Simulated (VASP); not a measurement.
# C18Se in VASP: notebook, part 2 of 2

VASP 6.6.1. Earlier steps stand in the parts before.

## Step 3: Single point, PBE

INCAR

```
  ALGO = Normal
  EDIFF = 1E-7
  ENCUT = 520
  GGA = PE
  ISIF = 2
  ISMEAR = -1
  LASPH = T
  LCHARG = F
  LREAL = Auto
  LWAVE = F
  NBANDS = 54
  NELM = 100
  PREC = Accurate
  SIGMA = 0.05
```

KPOINTS

```
k-points
0
Gamma
  2 2 1
```

POSCAR

```
C18Se
1.0
    7.3980000000      0.0000000000      0.0000000000
   -3.6990000000      6.4068560000      0.0000000000
    0.0000000000      0.0000000000     13.0000000000
C Se
18 1
Direct
   -0.0075728494     -0.0037864126      0.0697974615
    0.2147458131      0.1073729455      0.0711260000
   -0.0066997579      0.3299181377      0.0726943077
    0.2149745818      0.4411305639      0.0716920000
   -0.0066997772      0.6633820083      0.0726943077
    0.2149745760      0.7738439884      0.0716920000
    0.3252272897     -0.0044867561      0.0729841538
    0.5462125292      0.1038724766      0.0798540000
    0.3252273039      0.3297141375      0.0729841538
    0.5462124686      0.4423400495      0.0798540000
    0.3258471710      0.6629235931      0.0729275385
    0.5477052808      0.7738525729      0.0722330000
    0.6590091674     -0.0045345174      0.0734321538
    0.8812562837      0.1073587419      0.0714672308
    0.6594655717      0.3297327113      0.0919964615
    0.8850353971      0.4425176717      0.0787114615
    0.6590092165      0.6635437101      0.0734321538
    0.8812563560      0.7738976809      0.0714672308
    0.6533319169      0.3266659966      0.2558835385
```

Potentials or basis: VASP PAW PBE potentials, release 64 (C, Se).

Command:

```bash
$ cat potpaw_PBE.64/C/POTCAR potpaw_PBE.64/Se/POTCAR > POTCAR
$ mpirun -np 1 vasp_std > vasp.out
```

OUTCAR:

```text
EDIFF = 1E-7
   ENCUT = 520
   GGA = PE
   ISIF = 2
   ISMEAR = -1
   LASPH = T
   LREAL = Auto
   NELM = 100
   PREC = Accurate

 ion  position               nearest neighbor table
   1  0.992  0.996  0.070-   2 1.42  18 1.42  14 1.42
   2  0.215  0.107  0.071-   1 1.42   7 1.42   9 1.42
   3  0.993  0.330  0.073-  16 1.42   4 1.42  14 1.43
   4  0.215  0.441  0.072-   3 1.42   9 1.42  11 1.42
   5  0.993  0.663  0.073-  16 1.42   6 1.42  18 1.43
   6  0.215  0.774  0.072-   5 1.42   7 1.42  11 1.42
   7  0.325  0.996  0.073-   8 1.42   6 1.42   2 1.42
   8  0.546  0.104  0.080-   7 1.42  13 1.42  15 1.46
   9  0.325  0.330  0.073-  10 1.42   4 1.42   2 1.42
  10  0.546  0.442  0.080-   9 1.42  17 1.42  15 1.46
  11  0.326  0.663  0.073-   6 1.42   4 1.42  12 1.42
  12  0.548  0.774  0.072-  17 1.42  13 1.42  11 1.42
  13  0.659  0.995  0.073-   8 1.42  12 1.42  14 1.42
  14  0.881  0.107  0.071-  13 1.42   1 1.42   3 1.43
  15  0.659  0.330  0.092-  16 1.46   8 1.46  10 1.46  19 2.13
  16  0.885  0.443  0.079-   5 1.42   3 1.42  15 1.46
  17  0.659  0.664  0.073-  10 1.42  12 1.42  18 1.42
  18  0.881  0.774  0.071-  17 1.42   1 1.42   5 1.43
[... 204 lines left out ...]

 k-point     1 :       0.0000    0.0000    0.0000
  band No.  band energies     occupation
      1     -21.6612      2.00000
      2     -19.3441      2.00000
      3     -19.0741      2.00000
      4     -19.0708      2.00000
      5     -18.9777      2.00000
      6     -18.9728      2.00000
[... 151 lines left out ...]
     50       3.8280      0.00000
     51       4.1571      0.00000
 [bands above 51 left out]

------------------------ aborting loop because EDIFF is reached ----------------------------------------

  FORCE on cell =-STRESS in cart. coord.  units (eV):
  Direction    XX          YY          ZZ          XY          YZ          ZX
  --------------------------------------------------------------------------------------
  -------------------------------------------------------------------------------------
  Total        2.4300315      2.4294540     -0.0982919      0.0005001      0.0123395      0.0213729
  in kB        6.3185851      6.3170835     -0.2555793      0.0013005      0.0320853      0.0555739
  external PRESSURE =       4.1266965 kB  Pullay stress =       0.0000000 kB

 VOLUME and BASIS-vectors are now :
 -----------------------------------------------------------------------------
  energy-cutoff  :      520.00
  volume of cell :      616.17
      direct lattice vectors                 reciprocal lattice vectors
     7.398000000  0.000000000  0.000000000     0.135171668  0.078041398  0.000000000
    -3.699000000  6.406856000  0.000000000     0.000000000  0.156082796  0.000000000
     0.000000000  0.000000000 13.000000000     0.000000000  0.000000000  0.076923077

 POSITION                                       TOTAL-FORCE (eV/Angst)
 -----------------------------------------------------------------------------------
      3.65698      6.38260      0.90737        -0.008619     -0.004976     -0.008157
      1.19152      0.68792      0.92464         0.003855      0.002226      0.008634
      6.12807      2.11374      0.94503        -0.013049      0.009823      0.000356
     -0.04136      2.82626      0.93200        -0.013759      0.003109     -0.004297
      4.89458      4.25019      0.94503         0.001982     -0.016212      0.000356
     -1.27207      4.95791      0.93200        -0.004188     -0.013470     -0.004297
[... 11 lines left out ...]
      3.65689      4.95825      0.92907        -0.006225     -0.001016     -0.000043
      3.62501      2.09290      3.32649         0.002248      0.001298      0.010156
 -----------------------------------------------------------------------------------
    total drift:                                0.012407      0.007038      0.012541

  FREE ENERGIE OF THE ION-ELECTRON SYSTEM (eV)
  ---------------------------------------------------
  free  energy   TOTEN  =      -166.7445481617 eV

  energy  without entropy=     -166.7040696154  energy(sigma->0) =     -166.72430889
```

OSZICAR:

```text
N       E                     dE             d eps       ncg     rms          rms(c)
DAV:   1     0.671610349949E+03    0.67161E+03   -0.30654E+04   324   0.114E+03
DAV:   2    -0.687149811474E+02   -0.74033E+03   -0.70470E+03   466   0.276E+02
DAV:   3    -0.175849988920E+03   -0.10714E+03   -0.10603E+03   400   0.109E+02
[... 18 lines left out ...]
DAV:  22    -0.166744543267E+03   -0.11449E-04   -0.11280E-06   322   0.204E-03    0.564E-04
DAV:  23    -0.166744546625E+03   -0.33575E-05   -0.42453E-07   318   0.120E-03    0.270E-04
DAV:  24    -0.166744547872E+03   -0.12469E-05   -0.10232E-07   252   0.602E-04    0.209E-04
DAV:  25    -0.166744548130E+03   -0.25805E-06   -0.25714E-08   250   0.308E-04    0.836E-05
DAV:  26    -0.166744548162E+03   -0.32000E-07   -0.22104E-09   242   0.174E-04
   1 F= -.16674455E+03 E0= -.16672431E+03  d E =-.404785E-01
```

Wall time 5.5 min (1 thread of Intel Xeon Platinum 8375C at 2.90GHz (Ice Lake), shared host); peak memory 0.61 GiB.

What came out:

```yaml
Free_energy: -166.7445 eV
Largest_force: 0.016 eV/Å
Band_gap_on_the_k_mesh: 0.15 eV
```

Forces in eV/Å, atoms in the order of the input:
```
C   -0.009 -0.005 -0.008
C    0.004  0.002  0.009
C   -0.013  0.010  0.000
C   -0.014  0.003 -0.004
C    0.002 -0.016  0.000
C   -0.004 -0.013 -0.004
C   -0.001  0.007  0.002
C    0.006  0.012 -0.003
C    0.006 -0.005  0.002
C    0.013  0.000 -0.003
C   -0.012 -0.007  0.002
C    0.007  0.004 -0.005
C    0.004  0.005 -0.001
C   -0.004 -0.005  0.000
C    0.001  0.001  0.000
C    0.011  0.007  0.006
C    0.006  0.001 -0.001
C   -0.006 -0.001  0.000
Se   0.002  0.001  0.010
```

Caveat: the k points lie up to 0.49 Å⁻¹ apart; there is no dipole correction, which matters where the two faces differ.
